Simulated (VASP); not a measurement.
BaCuGe, 3 atoms in the cell. It takes space group Amm2 (No. 38, orthorhombic). The conventional cell has a = 5.046 Å, b = 4.234 Å, c = 7.334 Å, α = 90.00°, β = 90.00°, γ = 90.00°. Within 4.5 Å of Ba (site symmetry mm2) lie 6 Cu at 3.44 to 3.67 Å and 6 Ge at 3.44 to 3.67 Å and 6 Ba at 4.23 Å. Within 2.7 Å of Cu (site symmetry mm2) lie 3 Ge at 2.00 to 2.69 Å. Within 2.7 Å of Ge (site symmetry mm2) lie 3 Cu at 2.00 to 2.69 Å.  This cell differs from its parent crystal: shortest bond scaled by 0.82.

| Quantity | Value |
| --- | --- |
| Program | VASP 6.6.1 |
| Task | electric field gradients |
| Functional | r2SCAN |
| Potentials or basis | VASP PAW PBE potentials, release 64 (Ba_sv, Cu, Ge_d) |
| Cutoff | 520 eV |
| k mesh | 8 × 8 × 6 |
| Occupations | fermi-dirac, width 0.05 eV |
| Spin | no spin polarisation |
| Dipole correction | no |
| Further INCAR settings | ALGO = Normal; EDIFF = 1e-08; NBANDS = 24 |

Potentials or basis: VASP PAW PBE potentials, release 64 (Ba_sv, Cu, Ge_d).

Run with:

```console
$ cat potpaw_PBE.64/Ba_sv/POTCAR potpaw_PBE.64/Cu/POTCAR potpaw_PBE.64/Ge_d/POTCAR > POTCAR
$ cp INCAR.step1 INCAR
$ mpirun -np 1 vasp_std > vasp.out
$ cp INCAR.step2 INCAR
$ mpirun -np 1 vasp_std > vasp.out
```

Hardware: 1 thread of Intel(R) Xeon(R) 6975P-C (Granite Rapids) (shared host).

**Question.** How long does it take, and how much memory?

**Answer.** Run time: 4.3 min on 1 thread of Intel(R) Xeon(R) 6975P-C (Granite Rapids), on a shared host, peak memory 0.34 GiB. Counts: k points 84.
